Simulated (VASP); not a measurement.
# Si16HC15 (a cell with a defect): single point with PBE

The system is Si16HC15 (a cell with a defect).

```xyz
32
Lattice="-4.3797 4.3797 -4.3797 4.3797 4.3797 4.3797 4.3797 -4.3797 -4.3797" Properties=species:S:1:pos:R:3 pbc="T T T"
Si    3.2610   -3.2503   -3.2944
Si    3.2612   -1.1093   -1.0799
Si    3.2612    1.0927    1.1222
Si    3.2612    3.3072    3.2629
Si    1.0591   -1.0733   -3.2685
Si    1.1716    1.0571   -1.0439
Si    1.0591    3.2814    1.0859
Si    5.4191    1.0917   -1.0789
Si   -1.2060    1.1991   -3.1880
Si   -1.2062    3.2005   -1.1860
Si    3.2555    1.0754   -3.3117
Si    3.2557    3.3245   -1.0625
Si   -3.3402    3.3080   -3.2952
Si    1.0590    1.1185   -5.4604
Si    1.1720    3.3426   -3.3302
Si    1.0590    5.4730   -1.1057
C    -0.0413    0.0214   -0.0087
C     4.3552   -2.1798   -2.1872
C     4.3388   -0.0016    0.0144
C     4.3553    2.1999    2.1926
C     2.1174   -2.1891   -4.3693
C     2.1994   -0.0327   -2.1898
C     2.1995    2.2026    0.0456
C     2.1176    4.3823    2.2017
C    -0.0319    0.0823   -4.3048
C    -0.0320    4.3174   -0.0695
C     4.3354    2.1999   -2.1870
C    -2.2621    2.2091   -4.3846
C    -2.2621    4.3973   -2.1963
C     2.1994    2.1972   -4.4201
C     2.1994    4.4326   -2.1844
H     0.9729    2.2000   -2.1874
```

| Property | Result |
| --- | --- |
| Program | VASP 6.6.1 |
| Task | single point |
| Functional | PBE |
| Potentials or basis | VASP PAW PBE potentials, release 64 (Si, C, H) |
| Cutoff | 520 eV |
| k mesh | 1 × 1 × 1 |
| Occupations | fermi-dirac, width 0.01 eV |
| Spin | collinear spin |
| Fixed moment | 1 μB |
| Dipole correction | no |
| Further INCAR settings | LREAL = Auto; ALGO = Normal; EDIFF = 1e-06; NBANDS = 88 |

- Pressure: 1.0 GPa
- Largest force: 1.188 eV/Å
- Net moment: 1.00 μB per cell
- Valence electrons inside the program's atomic spheres: Si 1.67, 1.63, 1.64 (each value once); C 2.54, 2.55, 2.49, 2.50 (each value once); H 0.64

Forces on the atoms (eV/Å):
```
Si  -0.063  0.641  0.240
Si  -0.063 -0.643 -0.238
Si  -0.063  0.239  0.641
Si  -0.063 -0.241 -0.640
Si  -0.004 -0.340  0.184
Si   0.902  0.116 -0.123
Si  -0.002 -0.185  0.342
Si   0.524  0.756 -0.752
Si  -0.680 -0.245 -0.245
Si  -0.676  0.247  0.242
Si   0.171  0.445  0.444
Si   0.166 -0.445 -0.443
Si   0.523 -0.754  0.754
Si  -0.004  0.186 -0.341
Si   0.901 -0.118  0.119
Si  -0.001  0.343 -0.186
C   -0.071  0.778 -0.776
C    0.018 -0.004 -0.003
C   -0.073 -0.779  0.775
C    0.018 -0.004 -0.002
C   -0.072 -0.247 -0.187
C   -0.514  0.595 -0.013
C   -0.513  0.014 -0.597
C   -0.075  0.186  0.248
C    0.228  0.179  0.178
C    0.228 -0.180 -0.177
C   -0.221  0.000  0.000
C   -0.074  0.249  0.186
C   -0.073 -0.184 -0.248
C   -0.509 -0.014  0.598
C   -0.509 -0.591  0.018
H    0.642  0.001  0.001
```

Stress tensor (GPa, compression positive):
```
 2.23  0.00 -0.01
 0.00  0.35 -2.12
-0.01 -2.12  0.34
```

Wall time 110 s on 1 thread of Intel Xeon 8481C, with other jobs on the host, peak memory 0.54 GiB.

Caveat: the k points lie up to 1.01 Å⁻¹ apart, too coarse for converged energies, forces and pressures; the total moment is fixed, so each spin has its own Fermi level and the state may be an excited one.
